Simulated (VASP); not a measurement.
# SbAs in VASP: a series of runs, part 2 of 2

VASP 6.6.1. Earlier steps stand in the parts before.

### Step 3. Single point, PBE+D3(BJ) (layers slid over each other)

Input file INCAR:

```
SYSTEM = SbAs
ALGO = Normal ; DIPOL = 0.5 0.5 0.396
EDIFF = 1E-6 ; ENCUT = 400
GGA = PE ; GGA_COMPAT = .False.
IDIPOL = 3 ; ISIF = 2
ISMEAR = 0 ; IVDW = 12
LASPH = .True. ; LCHARG = .False.
LDIPOL = .True. ; LREAL = .False.
LWAVE = .False. ; NBANDS = 18
NELM = 120 ; NELMDL = -8
PREC = Accurate ; SIGMA = 0.05
```

Input file KPOINTS:

```
k-points
0
Gamma
  9 9 1
  0 0 0
```

Input file POSCAR:

```
SbAs
1.0
    3.8235738405      0.0000000000      0.0000000000
   -1.9117869203      3.3113120791      0.0000000000
    0.0000000000      0.0000000000     20.5389611575
As Sb
2 2
Direct
    0.3333333333      0.6666666667      0.2930761947
    0.8333333333      1.0000000000      0.5730066417
    0.6666666667      0.3333333333      0.2190957939
    0.5000000000      1.3333333333      0.4990262409
```

Potentials or basis: VASP PAW PBE potentials, release 64 (As, Sb).

Command:

```bash
cat potpaw_PBE.64/As/POTCAR potpaw_PBE.64/Sb/POTCAR > POTCAR
mpirun -np 1 vasp_std > vasp.out
```

OUTCAR:

```text
SYSTEM = SbAs
   EDIFF = 1E-6
   ENCUT = 400
   GGA = PE
   ISIF = 2
   ISMEAR = 0
   IVDW = 12
   LASPH = .True.
   LREAL = .False.
   NELM = 120
   NELMDL = -8
   PREC = Accurate
 IVDW          = 12

 ion  position               nearest neighbor table
   1  0.333  0.667  0.293-   3 2.68   3 2.68   3 2.68
   2  0.833  0.000  0.573-   4 2.68   4 2.68   4 2.68
   3  0.667  0.333  0.219-   1 2.68   1 2.68   1 2.68
   4  0.500  0.333  0.499-   2 2.68   2 2.68   2 2.68

  LATTYP: Found a hexagonal cell.
 ALAT       =     3.8235738405
 C/A-ratio  =     5.3716658849

  Lattice vectors:

 A1 = (   3.8235738405,   0.0000000000,   0.0000000000)
 A2 = (  -1.9117869203,   3.3113120791,   0.0000000000)
 A3 = (   0.0000000000,   0.0000000000,  20.5389611575)

Analysis of symmetry for initial positions (statically):
=====================================================================
 Subroutine PRICEL returns:
 Original cell was already a primitive cell.

 Routine SETGRP: Setting up the symmetry group for a
 hexagonal supercell.

 Subroutine GETGRP returns: Found  1 space group operations
 (whereof  1 operations were pure point group operations)
 out of a pool of 24 trial point group operations.

The static configuration has the point symmetry C_1 .

Analysis of symmetry for dynamics (positions and initial velocities):
=====================================================================
 Subroutine PRICEL returns:
 Original cell was already a primitive cell.

 Routine SETGRP: Setting up the symmetry group for a
 hexagonal supercell.

 Subroutine GETGRP returns: Found  1 space group operations
 (whereof  1 operations were pure point group operations)
 out of a pool of 24 trial point group operations.

The dynamic configuration has the point symmetry C_1 .

 Subroutine INISYM returns: Found  1 space group operations
 (whereof  1 operations are pure point group operations),
 and found     1 'primitive' translations

----------------------------------------------------------------------------------------

                                     Primitive cell

  volume of cell :     260.0447

  direct lattice vectors                    reciprocal lattice vectors
     3.823573840  0.000000000  0.000000000     0.261535423  0.150997547  0.000000000
    -1.911786920  3.311312079  0.000000000     0.000000000  0.301995093  0.000000000
     0.000000000  0.000000000 20.538961158     0.000000000  0.000000000  0.048687954

  length of vectors
     3.823573840  3.823573841 20.538961158     0.301995093  0.301995093  0.048687954

  position of ions in fractional coordinates (direct lattice)
     0.333333333  0.666666667  0.293076195
     0.833333333  0.000000000  0.573006642
     0.666666667  0.333333333  0.219095794
     0.500000000  0.333333333  0.499026241

  ion indices of the primitive-cell ions
   primitive index   ion index
                 1           1
                 2           2
                 3           3
                 4           4

----------------------------------------------------------------------------------------

 KPOINTS: k-points

Automatic generation of k-mesh.
 Grid dimensions read from file:
 generate k-points for:    9    9    1

 Generating k-lattice:

  Cartesian coordinates                     Fractional coordinates (reciprocal lattice)
     0.029059491  0.016777505  0.000000000     0.111111111 -0.000000000  0.000000000
     0.000000000  0.033555010  0.000000000     0.000000000  0.111111111  0.000000000
     0.000000000  0.000000000  0.048687954     0.000000000  0.000000000  1.000000000

  Length of vectors
     0.033555010  0.033555010  0.048687954

  Shift w.r.t. Gamma in fractional coordinates (k-lattice)
     0.000000000  0.000000000  0.000000000

 Subroutine IBZKPT returns following result:
 ===========================================

 Found     41 irreducible k-points:

 Following reciprocal coordinates:
            Coordinates               Weight
  0.000000  0.000000  0.000000      1.000000
  0.111111 -0.000000  0.000000      2.000000
  0.000000  0.111111  0.000000      2.000000
 -0.111111  0.111111  0.000000      2.000000
  0.222222  0.000000  0.000000      2.000000
  0.000000  0.222222  0.000000      2.000000
[... 16 lines left out ...]
  0.333333  0.111111  0.000000      2.000000
 -0.111111  0.444444  0.000000      2.000000
 [... further k-points ...]
   k-points           NKPTS =     41   k-points in BZ     NKDIM =     41   number of bands    NBANDS=     18
   number of dos      NEDOS =    301   number of ions     NIONS =      4
   total plane-waves  NPLWV = 109760
   dimension x,y,z NGX =    28 NGY =   28 NGZ =  140
   dimension x,y,z NGXF=    56 NGYF=   56 NGZF=  280
   ions per type =               2   2
   NGX,Y,Z   is equivalent  to a cutoff of  12.17, 12.17, 11.33 a.u.
   NGXF,Y,Z  is equivalent  to a cutoff of  24.35, 24.35, 22.66 a.u.
 SYSTEM =  SbAs
   PREC   = accura    normal or accurate (medium, high low for compatibility)
   ISTART =      0    job   : 0-new  1-cont  2-samecut
   ICHARG =      2    charge: 1-file 2-atom 10-const
   ISPIN  =      1    spin polarized calculation?
   LNONCOLLINEAR =      F non collinear calculations
   LSORBIT =      F    spin-orbit coupling
   LASPH  =      T    aspherical Exc in radial PAW
   ENCUT  =  400.0 eV  29.40 Ry    5.42 a.u.   6.24  6.24 33.49*2*pi/ulx,y,z
   NELM   =    120;   NELMIN=  2; NELMDL= -8     # of ELM steps
   EDIFF  = 0.1E-05   stopping-criterion for ELM
   LREAL  =      F    real-space projection
[... 7 lines left out ...]
   TEBEG  =    0.0;   TEEND  =   0.0 temperature during run
   PSTRESS=    0.0 pullay stress
   NELECT =      20.0000    total number of electrons
   NUPDOWN=      -1.0000    fix difference up-down
   EMIN   =  10.00;   EMAX   =-10.00  energy-range for DOS
   EFERMI =   0.00;   METHOD = LEGACY
   ISMEAR =     0;   SIGMA  =   0.05  broadening in eV -4-tet -1-fermi 0-gaus
   EFERMI_NEDOS =   21; number of points for ismear=-14 and -15
   IALGO  =     38    algorithm
   IMIX   =      4    mixing-type and parameters
     AMIX     =   0.40;   BMIX     =  1.00
     AMIX_MAG =   1.60;   BMIX_MAG =  1.00
  volume/ion in A,a.u.               =      65.01       438.72
  Fermi-wavevector in a.u.,A,eV,Ry     =   0.696202  1.315632  6.594712  0.484698
  Thomas-Fermi vector in A             =   1.779187
   LORBIT       =      0    0 simple, 1 ext, 2 COOP (PROOUT), +10 PAW based schemes
   GGA     = PE    functional components
   LHFCALC =     F    Hartree Fock is set to
   AEXX    =    0.0000 exact exchange contribution
   IVDW    =    12    specifies the selected vdW correction
   LEPSILON=     F    determine dielectric tensor
   LRPA    =     F    only Hartree local field effects (RPA)
 non-spin polarized calculation
 Gauss-broadening in eV      SIGMA  =   0.05
  energy-cutoff  :      400.00
  volume of cell :      260.04
 maximum number of plane-waves:      4734
 NGX is ok and might be reduce to    28
   NGX = 13   NGY = 13   NGZ = 67

 number of electron      19.9999999 magnetization

 dipolmoment           0.000000      0.000000      0.042456 electrons x Angstroem

 Free energy of the ion-electron system (eV)
  ---------------------------------------------------
  ext. energy  EPLUGINS =         0.00000000
  ---------------------------------------------------
  free energy    TOTEN  =       -17.42967327 eV

  energy without entropy =      -17.42967327  energy(sigma->0) =      -17.42967327

 E-fermi :  -0.4315     XC(G=0):  -4.7998

 val. band max:       -0.6610997567   @ k =   0.0000   0.0000   0.0000
 cond. band min:       0.3779173361   @ k =  -0.3333   0.3333   0.0000
 fundamental gap:      1.0390170928
 Fermi energy:        -0.4315213045

 k-point     1 :       0.0000    0.0000    0.0000
  band No.  band energies     occupation
      1     -13.4439      2.00000
      2     -13.1719      2.00000
      3      -7.7550      2.00000
      4      -7.4271      2.00000
      5      -1.8649      2.00000
      6      -1.0682      2.00000
[... 481 lines left out ...]
      5      -4.2867      2.00000
      6      -3.9855      2.00000
[... 10 lines left out ...]
     17       5.0882      0.00000
     18       5.5603      0.00000

 [... further k-points ...]

------------------------ aborting loop because EDIFF is reached ----------------------------------------

 vacuum level on the upper side and lower side of the slab       (xc-potential included)         0.177        -0.398

 Edisp (eV)   -1.05083

 E8    (eV) :    -0.4828

  FORCE on cell =-STRESS in cart. coord.  units (eV):
  Direction    XX          YY          ZZ          XY          YZ          ZX
  --------------------------------------------------------------------------------------
  -------------------------------------------------------------------------------------
  Total      -0.00259     0.00175    -0.28863    -0.01791    -0.01680     0.03137
  in kB      -0.01597     0.01081    -1.77829    -0.11036    -0.10351     0.19328
  external pressure =       -0.59 kB  Pullay stress =        0.00 kB

 VOLUME and BASIS-vectors are now :
 -----------------------------------------------------------------------------
  energy-cutoff  :      400.00
  volume of cell :      260.04
      direct lattice vectors                 reciprocal lattice vectors
     3.823573840  0.000000000  0.000000000     0.261535423  0.150997547  0.000000000
    -1.911786920  3.311312079  0.000000000     0.000000000  0.301995093  0.000000000
     0.000000000  0.000000000 20.538961158     0.000000000  0.000000000  0.048687954

 POSITION                                       TOTAL-FORCE (eV/Angst)
 -----------------------------------------------------------------------------------
     -0.00000      2.20754      6.01948        -0.003676      0.001302      0.164263
      3.18631      0.00000     11.76896         0.002419     -0.000848      0.067236
      1.91179      1.10377      4.50000        -0.002163      0.001699     -0.057980
      1.27452      1.10377     10.24948         0.003419     -0.002153     -0.173518
 -----------------------------------------------------------------------------------
    total drift:                                0.000008      0.000024     -0.001183

  FREE ENERGIE OF THE ION-ELECTRON SYSTEM (eV)
  ---------------------------------------------------
  free  energy   TOTEN  =       -18.4805032194 eV

  energy  without entropy=      -18.4805032194  energy(sigma->0) =      -18.48050322

 vacuum level on the upper side and lower side of the slab         4.496         3.884
```

stdout:

```text
POSCAR found type information on POSCAR AsSb
 POSCAR found :  2 types and       4 ions
 scaLAPACK will be used
 LDA part: xc-table for (Slater+PW92), standard interpolation
 POSCAR, INCAR and KPOINTS ok, starting setup
 FFT: planning ... GRIDC
 FFT: planning ... GRID_SOFT
 FFT: planning ... GRID
 WAVECAR not read
 entering main loop
```

Wall time 3.9 min (1 thread of Intel Xeon (Emerald Rapids), shared host); peak memory 0.39 GiB.

Results:

```
Free energy                : -18.4805 eV
Largest force              : 0.174 eV/Å
Band gap on the k mesh     : 1.04 eV (least direct gap 1.50 eV)
Dispersion energy per atom : -0.263 eV
```

Forces on the atoms (eV/Å):
```
As  -0.004  0.001  0.164
As   0.002 -0.001  0.067
Sb  -0.002  0.002 -0.058
Sb   0.003 -0.002 -0.174
```

Levels at points of the mesh, in eV from the valence-band top:
```tsv
k point	band 6	band 7	band 8	band 9	band 10	band 11	band 12	band 13	band 14	band 15
(0.00, 0.00, 0.00)	-0.41	-0.27	-0.27	0.00	0.00	1.50	1.95	3.07	3.07	3.34
```

Caveat: the cell differs from its parent crystal (layers slid over each other); spin-orbit coupling is left out, which moves the levels of the heavy elements.
